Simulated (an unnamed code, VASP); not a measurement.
C: VASP beside the unnamed code

File INCAR:

```
ALGO = Normal
EDIFF = 1E-7
EDIFFG = -0.01
ENCUT = 600
GGA = RE
IBRION = 2
ISIF = 3
ISMEAR = -1
LASPH = T
LCHARG = F
LREAL = F
LWAVE = F
NELM = 60
NSW = 60
PREC = Accurate
SIGMA = 0.05
```

KPOINTS

```
k-points
0
Gamma
  13 13 8
```

POSCAR

```
C
1.0
    2.1273203072     -1.2282824400      0.0000000000
    2.1273203072      1.2282824400      0.0000000000
   -1.3790696309      0.0000000000      3.5028300786
C
2
Direct
    0.1666444700      0.1666444700      0.9999069600
    0.8333555300      0.8333555300      0.0000930400
```

input.yaml

```yaml
crystal:
  lattice:
    - [2.1273203072, -1.22828244, 0.0]
    - [2.1273203072, 1.22828244, 0.0]
    - [-1.3790696309, 0.0, 3.5028300786]
  atoms:
    - { symbol: C, position: [0.16664447, 0.16664447, 0.99990696] }
    - { symbol: C, position: [0.83335553, 0.83335553, 9.304e-05] }
hamiltonian:
  xc: revpbe
  pseudopotentials: { kind: paw }
kpoints:
  mp_grid: { grid: [13, 13, 8] }
scf:
  occupations: { method: fermi_dirac, width: 0.05 }
output:
  forces: true
  stress: true
  eigenvalues: true
  write_density: true
  write_potential: true
  elf: true
  volumetric_format: npy
relax:
  f_tol: 0.01
  max_steps: 40
  cell: { stress_tol: 0.05 }
```

Alike in both runs: task relaxation of cell and atoms; functional revPBE; k mesh 13 × 13 × 8; occupations fermi-dirac, width 0.05 eV; no spin polarisation.

|  | VASP | unnamed code |
| --- | --- | --- |
| version | VASP 6.6.1 | unnamed code |
| potentials or method | VASP PAW PBE potentials, release 64 (C) | unnamed-code PAW |
| plane-wave cutoff (eV) | 600 | 420 |
| valence electrons in the cell | 8 | 8 |

```csv
,VASP,unnamed code,unnamed code less VASP
"gap on the k mesh at the Fermi level, each at its own relaxed structure (eV)",1.36,1.49,+0.130
relaxed volume (Å³/atom),11.28,13.60,+2.323
relaxed cell length with the largest relative difference (Å),4.479,5.319,+0.8405
```

VASP's potentials were made for PBE, not for revPBE. One of these differences is far larger than is usual between the two programs; its cause wasn't traced.

Noted on VASP's run: the volume moved by over 15 %. Noted on the unnamed code's run: the volume moved by over 15 %; odd divisions of the mesh miss points on the zone boundary, where band edges often lie, so the gap on the mesh can be too wide; the plane-wave basis is chosen anew once the cell has moved, so the energies of steps on either side of that aren't comparable.

Time and hardware:

- unnamed code: 182 s of wall time on 2 threads of an Intel Xeon at 2.5 GHz (Skylake/Cascade Lake), started by `dft run input.yaml --threads 2 --pin off --max-ram 5632MiB --backend cpu --events-out ev --progress --plain --runs-dir out`.

Each time is that of a single run on a host shared with other jobs, which can slow it. The unnamed code's time covers its whole relaxation, of 33 steps. The unnamed code was a development build. These times show the scale of the cost.
